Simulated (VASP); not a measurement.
# CdTe in VASP: single point with PBEsol

Aim: the single point of CdTe with PBEsol.

All numbers are computed with VASP 6.6.1; they aren't measurements. Logs are shortened: lines on timing, memory, paths and dates and some standing lists are left out, and cuts for length are marked.

### 1 The cell of the first run

The cell holds a slab with vacuum, 14 atoms: a = 6.491 Å, b = 4.590 Å, c = 36.201 Å, α = 90.00°, β = 90.00°, γ = 90.00°.

### 2 Single point, PBEsol

File INCAR:

```
SYSTEM = CdTe
PREC     = Accurate       ! precision mode
ENCUT    = 400            ! plane-wave cutoff, eV
EDIFF    = 1E-6           ! SCF threshold, eV
ISMEAR   = 0              ! smearing method
SIGMA    = 0.05           ! smearing width, eV
LREAL    = .False.        ! projectors in reciprocal space
LASPH    = .True.         ! aspherical terms in the spheres
NELM     = 120            ! most SCF steps
ALGO     = Normal         ! electronic algorithm
ISIF     = 2              ! what is computed and relaxed
LWAVE    = .False.        ! write WAVECAR
LCHARG   = .False.        ! write CHGCAR
LDIPOL   = .True.       
IDIPOL   = 3            
DIPOL    = 0.5 0.5 0.500
GGA      = PS             ! functional
NBANDS   = 76             ! bands
GGA_COMPAT= .False.      
NELMDL   = -8
```

File KPOINTS:

```
Automatic mesh
0
Gamma
  4 6 1
  0 0 0
```

File POSCAR:

```
CdTe
1.0
    6.4905390880      0.0000000000      0.0000000000
    0.0000000000      4.5895042030      0.0000000000
    0.0000000000      0.0000000000     36.2010578130
Cd Te
7 7
Direct
    0.5605956002      0.5000000000      0.3263173741
    0.9811826798      0.0000000000      0.3697910536
    0.4893142455      0.5000000000      0.4375424795
    0.9851486561      0.0000000000      0.5000001463
    0.4893140589      0.5000000000      0.5624578796
    0.9811807607      0.0000000000      0.6302094966
    0.5605926222      0.5000000000      0.6736827643
    0.7596365873      0.0000000000      0.3038585242
    0.2328396427      0.5000000000      0.3746916083
    0.7409196221      0.0000000000      0.4357176751
    0.2358854267      0.5000000000      0.4999999325
    0.7409192119      0.0000000000      0.5642820502
    0.2328374370      0.5000000000      0.6253080309
    0.7596334486      0.0000000000      0.6961414758
```

Potentials or basis: VASP PAW PBE potentials, release 64 (Cd, Te).

Started as:

```sh
cat potpaw_PBE.64/Cd/POTCAR potpaw_PBE.64/Te/POTCAR > POTCAR
mpirun -np 1 vasp_std > vasp.out
```

OUTCAR:

```text
SYSTEM = CdTe
   PREC = Accurate
   ENCUT = 400
   EDIFF = 1E-6
   ISMEAR = 0
   LREAL = .False.
   LASPH = .True.
   NELM = 120
   ISIF = 2
   GGA = PS
   NELMDL = -8

 ion  position               nearest neighbor table
   1  0.561  0.500  0.326-   9 2.76   8 2.76   8 2.76
   2  0.981  0.000  0.370-   8 2.79   9 2.82   9 2.82  10 2.85
   3  0.489  0.500  0.438-  11 2.80  10 2.82  10 2.82   9 2.82
   4  0.985  0.000  0.500-  11 2.81  11 2.81  12 2.82  10 2.82
   5  0.489  0.500  0.562-  11 2.80  12 2.82  12 2.82  13 2.82
   6  0.981  0.000  0.630-  14 2.79  13 2.82  13 2.82  12 2.85
   7  0.561  0.500  0.674-  13 2.76  14 2.76  14 2.76
   8  0.760  0.000  0.304-   1 2.76   1 2.76   2 2.79
   9  0.233  0.500  0.375-   1 2.76   3 2.82   2 2.82   2 2.82
  10  0.741  0.000  0.436-   4 2.82   3 2.82   3 2.82   2 2.85
  11  0.236  0.500  0.500-   3 2.80   5 2.80   4 2.81   4 2.81
  12  0.741  0.000  0.564-   4 2.82   5 2.82   5 2.82   6 2.85
  13  0.233  0.500  0.625-   7 2.76   5 2.82   6 2.82   6 2.82
  14  0.760  0.000  0.696-   7 2.76   7 2.76   6 2.79

  LATTYP: Found a simple orthorhombic cell.
 ALAT       =     4.5895042030
 B/A-ratio  =     1.4142135623
 C/A-ratio  =     7.8877927139

  Lattice vectors:

 A1 = (   0.0000000000,  -4.5895042030,   0.0000000000)
 A2 = (   6.4905390880,   0.0000000000,   0.0000000000)
 A3 = (   0.0000000000,   0.0000000000,  36.2010578130)

Analysis of symmetry for initial positions (statically):
=====================================================================
 Subroutine PRICEL returns:
 Original cell was already a primitive cell.

 Routine SETGRP: Setting up the symmetry group for a
 simple orthorhombic supercell.

 Subroutine GETGRP returns: Found  4 space group operations
 (whereof  4 operations were pure point group operations)
 out of a pool of  8 trial point group operations.

The static configuration has the point symmetry C_2v.

Analysis of symmetry for dynamics (positions and initial velocities):
=====================================================================
 Subroutine PRICEL returns:
 Original cell was already a primitive cell.

 Routine SETGRP: Setting up the symmetry group for a
 simple orthorhombic supercell.

 Subroutine GETGRP returns: Found  4 space group operations
 (whereof  4 operations were pure point group operations)
 out of a pool of  8 trial point group operations.

The dynamic configuration has the point symmetry C_2v.

 Subroutine INISYM returns: Found  4 space group operations
 (whereof  4 operations are pure point group operations),
 and found     1 'primitive' translations

----------------------------------------------------------------------------------------

                                     Primitive cell

  volume of cell :    1078.3700

  direct lattice vectors                    reciprocal lattice vectors
     6.490539088  0.000000000  0.000000000     0.154070407  0.000000000  0.000000000
     0.000000000  4.589504203  0.000000000     0.000000000  0.217888459  0.000000000
     0.000000000  0.000000000 36.201057813     0.000000000  0.000000000  0.027623502

  length of vectors
     6.490539088  4.589504203 36.201057813     0.154070407  0.217888459  0.027623502

  position of ions in fractional coordinates (direct lattice)
     0.560595600  0.500000000  0.326317374
     0.981182680  0.000000000  0.369791054
     0.489314245  0.500000000  0.437542480
     0.985148656  0.000000000  0.500000146
     0.489314059  0.500000000  0.562457880
     0.981180761  0.000000000  0.630209497
     0.560592622  0.500000000  0.673682764
     0.759636587  0.000000000  0.303858524
     0.232839643  0.500000000  0.374691608
     0.740919622  0.000000000  0.435717675
     0.235885427  0.500000000  0.499999933
     0.740919212  0.000000000  0.564282050
     0.232837437  0.500000000  0.625308031
     0.759633449  0.000000000  0.696141476

  ion indices of the primitive-cell ions
   primitive index   ion index
                 1           1
[... 27 lines left out ...]
     0.000000000  0.000000000  0.027623502     0.000000000  0.000000000  1.000000000

  Length of vectors
     0.038517602  0.036314743  0.027623502

  Shift w.r.t. Gamma in fractional coordinates (k-lattice)
     0.000000000  0.000000000  0.000000000

 Subroutine IBZKPT returns following result:
 ===========================================

 Found     12 irreducible k-points:

 Following reciprocal coordinates:
            Coordinates               Weight
  0.000000  0.000000  0.000000      1.000000
  0.250000  0.000000  0.000000      2.000000
  0.500000  0.000000  0.000000      1.000000
  0.000000  0.166667  0.000000      2.000000
  0.250000  0.166667  0.000000      4.000000
  0.500000  0.166667  0.000000      2.000000
  0.000000  0.333333  0.000000      2.000000
  0.250000  0.333333  0.000000      4.000000
  0.500000  0.333333  0.000000      2.000000
  0.000000  0.500000  0.000000      1.000000
  0.250000  0.500000  0.000000      2.000000
  0.500000  0.500000  0.000000      1.000000
   k-points           NKPTS =     12   k-points in BZ     NKDIM =     12   number of bands    NBANDS=     76
   number of dos      NEDOS =    301   number of ions     NIONS =     14
   total plane-waves  NPLWV = 302400
   dimension x,y,z NGX =    42 NGY =   30 NGZ =  240
   dimension x,y,z NGXF=    84 NGYF=   60 NGZF=  480
   ions per type =               7   7
   NGX,Y,Z   is equivalent  to a cutoff of  10.76, 10.87, 11.02 a.u.
   NGXF,Y,Z  is equivalent  to a cutoff of  21.52, 21.73, 22.04 a.u.
 SYSTEM =  CdTe
   PREC   = accura    normal or accurate (medium, high low for compatibility)
   ISTART =      0    job   : 0-new  1-cont  2-samecut
   ICHARG =      2    charge: 1-file 2-atom 10-const
   ISPIN  =      1    spin polarized calculation?
   LNONCOLLINEAR =      F non collinear calculations
   LSORBIT =      F    spin-orbit coupling
   LASPH  =      T    aspherical Exc in radial PAW
   ENCUT  =  400.0 eV  29.40 Ry    5.42 a.u.  10.58  7.48 59.03*2*pi/ulx,y,z
   NELM   =    120;   NELMIN=  2; NELMDL= -8     # of ELM steps
   EDIFF  = 0.1E-05   stopping-criterion for ELM
   LREAL  =      F    real-space projection
   EDIFFG = 0.1E-04   stopping-criterion for IOM
   NSW    =      0    number of steps for IOM
   IBRION =     -1    ionic relax: 0-MD 1-quasi-New 2-CG
   NFREE  =      0    steps in history (QN), initial steepest desc. (CG)
   ISIF   =      2    stress and relaxation
   ISYM   =      2    0-nonsym 1-usesym 2-fastsym
   POTIM  = 0.5000    time-step for ionic-motion
   TEBEG  =    0.0;   TEEND  =   0.0 temperature during run
   PSTRESS=    0.0 pullay stress
   NELECT =     126.0000    total number of electrons
   NUPDOWN=      -1.0000    fix difference up-down
   EMIN   =  10.00;   EMAX   =-10.00  energy-range for DOS
   EFERMI =   0.00;   METHOD = LEGACY
   ISMEAR =     0;   SIGMA  =   0.05  broadening in eV -4-tet -1-fermi 0-gaus
   EFERMI_NEDOS =   21; number of points for ismear=-14 and -15
   IALGO  =     38    algorithm
   IMIX   =      4    mixing-type and parameters
     AMIX     =   0.40;   BMIX     =  1.00
     AMIX_MAG =   1.60;   BMIX_MAG =  1.00
  volume/ion in A,a.u.               =      77.03       519.80
  Fermi-wavevector in a.u.,A,eV,Ry     =   0.800342  1.512428  8.715181  0.640548
  Thomas-Fermi vector in A             =   1.907620
   LORBIT       =      0    0 simple, 1 ext, 2 COOP (PROOUT), +10 PAW based schemes
   GGA     = PS    functional components
   LHFCALC =     F    Hartree Fock is set to
   AEXX    =    0.0000 exact exchange contribution
   IVDW    =     0    specifies the selected vdW correction
   LEPSILON=     F    determine dielectric tensor
   LRPA    =     F    only Hartree local field effects (RPA)
 non-spin polarized calculation
 Gauss-broadening in eV      SIGMA  =   0.05
  energy-cutoff  :      400.00
  volume of cell :     1078.37
 maximum number of plane-waves:     19637
   NGX = 21   NGY = 15   NGZ =119

 number of electron     125.9999981 magnetization

 dipolmoment           0.000000      0.000000     -0.000088 electrons x Angstroem

 Free energy of the ion-electron system (eV)
  ---------------------------------------------------
  ext. energy  EPLUGINS =         0.00000000
  ---------------------------------------------------
  free energy    TOTEN  =       -37.39833414 eV

  energy without entropy =      -37.39833414  energy(sigma->0) =      -37.39833414

 E-fermi :  -1.7196     XC(G=0):  -4.2127

 val. band max:       -1.9553544833   @ k =   0.0000   0.0000   0.0000
 cond. band min:      -0.8196145354   @ k =   0.0000   0.0000   0.0000
 fundamental gap:      1.1357399478
 Fermi energy:        -1.7195824957

 k-point     1 :       0.0000    0.0000    0.0000
  band No.  band energies     occupation
      1     -13.0811      2.00000
      2     -12.9781      2.00000
      3     -12.8212      2.00000
      4     -12.6439      2.00000
      5     -12.5919      2.00000
      6     -12.4498      2.00000
[... 925 lines left out ...]
     74       2.6164      0.00000
     75       2.8345      0.00000
 [bands above 75 left out]

------------------------ aborting loop because EDIFF is reached ----------------------------------------

 vacuum level on the upper side and lower side of the slab       (xc-potential included)        -0.007        -0.007

  FORCE on cell =-STRESS in cart. coord.  units (eV):
  Direction    XX          YY          ZZ          XY          YZ          ZX
  --------------------------------------------------------------------------------------
  -------------------------------------------------------------------------------------
  Total       -0.9741655     -1.6919876     -0.4658230      0.0000000      0.0000000      0.0000000
  in kB       -1.4473566     -2.5138535     -0.6920918      0.0000000      0.0000000      0.0000000
  external PRESSURE =      -1.5511006 kB  Pullay stress =       0.0000000 kB

 VOLUME and BASIS-vectors are now :
 -----------------------------------------------------------------------------
  energy-cutoff  :      400.00
  volume of cell :     1078.37
      direct lattice vectors                 reciprocal lattice vectors
     6.490539088  0.000000000  0.000000000     0.154070407  0.000000000  0.000000000
     0.000000000  4.589504203  0.000000000     0.000000000  0.217888459  0.000000000
     0.000000000  0.000000000 36.201057813     0.000000000  0.000000000  0.027623502

 POSITION                                       TOTAL-FORCE (eV/Angst)
 -----------------------------------------------------------------------------------
      3.63857      2.29475     11.81303        -0.001362     -0.000000     -0.002657
      6.36840      0.00000     13.38683        -0.006654      0.000000      0.019775
      3.17591      2.29475     15.83950         0.005023      0.000000      0.001529
      6.39415      0.00000     18.10053         0.002583      0.000000      0.000000
      3.17591      2.29475     20.36157         0.005023     -0.000000     -0.001529
      6.36839      0.00000     22.81425        -0.006654      0.000000     -0.019775
      3.63855      2.29475     24.38803        -0.001362     -0.000000      0.002657
      4.93045      0.00000     11.00000         0.007711      0.000000     -0.035993
      1.51125      2.29475     13.56423        -0.006914      0.000000      0.000296
      4.80897      0.00000     15.77344         0.002075      0.000000     -0.015406
      1.53102      2.29475     18.10053        -0.002341      0.000000      0.000000
      4.80897      0.00000     20.42761         0.002075      0.000000      0.015406
      1.51124      2.29475     22.63681        -0.006914      0.000000     -0.000296
      4.93043      0.00000     25.20106         0.007711      0.000000      0.035993
 -----------------------------------------------------------------------------------
    total drift:                                0.003901      0.000000     -0.014173

  FREE ENERGIE OF THE ION-ELECTRON SYSTEM (eV)
  ---------------------------------------------------
  free  energy   TOTEN  =       -37.3983341378 eV

  energy  without entropy=      -37.3983341378  energy(sigma->0) =      -37.39833414

 vacuum level on the upper side and lower side of the slab         3.272         3.272
```

It took 40 min on 1 thread of Intel Xeon 8259CL, shared host; peak memory 0.94 GiB.

What came out:

```yaml
Free_energy: -37.3983 eV
Largest_force: 0.037 eV/Å
Band_gap_on_the_k_mesh: 1.14 eV
```

Forces on the atoms (eV/Å):
```
Cd  -0.001  0.000 -0.003
Cd  -0.007  0.000  0.020
Cd   0.005  0.000  0.002
Cd   0.003  0.000  0.000
Cd   0.005  0.000 -0.002
Cd  -0.007  0.000 -0.020
Cd  -0.001  0.000  0.003
Te   0.008  0.000 -0.036
Te  -0.007  0.000  0.000
Te   0.002  0.000 -0.015
Te  -0.002  0.000  0.000
Te   0.002  0.000  0.015
Te  -0.007  0.000  0.000
Te   0.008  0.000  0.036
```

Levels at points of the mesh, in eV from the valence-band top:
| k point | band 61 | band 62 | band 63 | band 64 | band 65 | band 66 |
| --- | --- | --- | --- | --- | --- | --- |
| (0.00, 0.00, 0.00) | -0.18 | -0.10 | 0.00 | 1.14 | 1.85 | 2.32 |
| (0.50, 0.00, 0.00) | -0.69 | -0.68 | -0.61 | 1.84 | 1.89 | 2.22 |
| (0.00, 0.50, 0.00) | -1.04 | -0.98 | -0.82 | 2.02 | 2.22 | 2.67 |
| (0.50, 0.50, 0.00) | -0.92 | -0.70 | -0.66 | 1.95 | 2.19 | 2.56 |

Caveat: the PAW data sets were made with another functional, which shifts forces and pressure a little; spin-orbit coupling is left out, which moves the levels of the heavy elements.
